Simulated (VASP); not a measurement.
A run of VASP 6.6.1:

The input INCAR:

```
SYSTEM = Hf4Si3O16
PREC = Accurate
ENCUT = 520
EDIFF = 1E-6
ISMEAR = -1
SIGMA = 0.01
LREAL = .FALSE.
LASPH = .TRUE.
NELM = 120
ALGO = Normal
ISIF = 2
LWAVE = .FALSE.
LCHARG = .TRUE.
GGA = PE
LELF = .TRUE.
LVHAR = .TRUE.
NBANDS = 91
NELECT = 152.0
GGA_COMPAT = .FALSE.
```

File KPOINTS:

```
Automatic mesh
0
G
  1 1 1
  0 0 0
```

File POSCAR:

```
Hf4Si3O16
1.0
    6.6453439200      0.0000000000      0.0000000000
    0.0000000000      6.6453439200      0.0000000000
    0.0000000000      0.0000000000      6.0143162900
Hf Si O
4 3 16
Direct
    0.0032022421      0.0079878484      0.0294384252
    0.4791818209      0.4996263609      0.4061422583
    0.0463079118      0.5093676175      0.2018412304
    0.5043984240     -0.0021980804      0.7579333677
   -0.3365386392      0.4980434481      0.8656535089
    0.5058138511      0.0014262618      0.2557348044
    0.0055199551      0.0045926893      0.5166874920
    0.0074873476      0.8184167841      0.3451092194
    0.5395854666      0.2839597202      0.8505231107
    0.2073384036      0.5046154180      0.5100137492
    0.6977563623     -0.0067143252      0.0996429139
    0.3187518999      0.0074902068      0.0882319742
    0.7455025744      0.5035399281      0.6079740113
    0.0012966974      0.1898735438      0.3431971151
    0.5302872270      0.7093714120      0.8490872036
    0.3299246851      0.4844561905      0.1185335067
    0.8111295766     -0.0033054723      0.6745782570
    0.0139219281      0.7175678276      0.9410875197
    0.5118606412      0.1849609313      0.4285825480
   -0.0089593557      0.2931280944      0.9339593612
    0.4982720292      0.8163923591      0.4267105148
    0.2021680166      0.0094294593      0.6738328689
    0.7211700489      0.5068306532      0.1355565555
```

Potentials or basis: VASP PAW PBE potentials, release 64 (Hf_pv, Si, O).

The run is started by

```sh
$ cat potpaw_PBE.64/Hf_pv/POTCAR potpaw_PBE.64/Si/POTCAR potpaw_PBE.64/O/POTCAR > POTCAR
$ mpirun -np 1 vasp_gam > vasp.out
```

Hardware: 1 thread of AMD EPYC 7R43 64-Core Processor (Zen 3) (shared host).

Task: How long does it take, and how much memory?

Result: It took 32 s on 1 thread of AMD EPYC 7R43 64-Core Processor (Zen 3), with other jobs on the host, peak memory 0.28 GiB. Counts: scf iterations 15, k points 1.
